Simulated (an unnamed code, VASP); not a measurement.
**Two plane-wave programs on LiIn4**

The input INCAR:

```
PREC = Accurate
ENCUT = 600
EDIFF = 1E-6
ISMEAR = 0
SIGMA = 0.1
LREAL = F
LASPH = T
NELM = 100
ALGO = Normal
ISIF = 3
LWAVE = F
LCHARG = F
GGA = PE
IBRION = 2
NSW = 90
EDIFFG = -0.04
```

File KPOINTS:

```
regular mesh
0
Gamma
  6 6 2
```

POSCAR

```
LiIn4
1.0
    3.3148812900      0.0000000000      0.0000000000
   -1.6574406500      2.8707714100      0.0000000000
    0.0000000000      0.0000000000     10.6589390900
Li In
1 4
Direct
    0.0000000000      0.0000000000      0.0000000000
    0.3333333300      0.6666666700      0.8658552800
    0.3333333300      0.6666666700      0.3767953500
    0.6666666700      0.3333333300      0.1341447200
    0.6666666700      0.3333333300      0.6232046500
```

Input for the unnamed code:

```yaml
crystal:
  lattice:
    - [3.31488129, 0.0, 0.0]
    - [-1.65744065, 2.87077141, 0.0]
    - [0.0, 0.0, 10.65893909]
  atoms:
    - { symbol: Li, position: [0.0, 0.0, 0.0] }
    - { symbol: In, position: [0.33333333, 0.66666667, 0.86585528] }
    - { symbol: In, position: [0.33333333, 0.66666667, 0.37679535] }
    - { symbol: In, position: [0.66666667, 0.33333333, 0.13414472] }
    - { symbol: In, position: [0.66666667, 0.33333333, 0.62320465] }
basis:
  ecutwfc: 420
kpoints:
  mp_grid: { grid: [6, 6, 2] }
hamiltonian:
  xc: pbe
scf:
  occupations: { method: gaussian, width: 0.1 }
  lower_state_search: "off"
output:
  forces: true
  stress: true
  eigenvalues: true
relax:
  adjacent_minimum: "off"
  f_tol: 0.04
  max_steps: 70
  cell: { stress_tol: 0.4 }
```

Change from the starting cell: species swapped into the Co4H type (P-3m1, No. 164).

Alike in both runs: task relaxation of cell and atoms; functional PBE; k mesh 6 × 6 × 2; occupations gaussian, width 0.1 eV; no spin polarisation.

```csv
,VASP,unnamed code
version,VASP 6.6.1,unnamed code
potentials or method,"VASP PAW PBE potentials, release 64 (Li_sv, In_d), cutoff 600 eV","scalar-relativistic, plane waves, PAW"
valence electrons in the cell,55,55
```

|  | VASP | unnamed code | unnamed code less VASP |
| --- | --- | --- | --- |
| gap on the k mesh at the Fermi level, each at its own relaxed structure (eV) | none | none | - |
| relaxed volume (Å³/atom) | 25.38 | 25.30 | -0.078 |
| relaxed length of the cell vector where the two differ most in proportion (Å) | 12.746 | 12.729 | -0.0169 |

A gap of «none» marks a metal or a gap that the smearing closes.

The k mesh is coarse, so the values compare programs but aren't converged. Noted on VASP's run: the cutoff is under 1.25 times that of the potentials, so the pressure is a little rough; the volume moved by over 15 %.

Cost of the runs:

- unnamed code: 34 s of wall time on 1 thread of an Intel Xeon Platinum 8259CL (Skylake/Cascade Lake), started by `dft run input.yaml --threads 1 --pin off --max-ram 2560MiB --backend cpu --events-out ev --progress --plain --runs-dir out`.

Each time is that of a single run on a host shared with other jobs, which can slow it. The unnamed code's time covers its whole relaxation, of 9 steps. The unnamed code was a development build. These times show the scale of the cost.
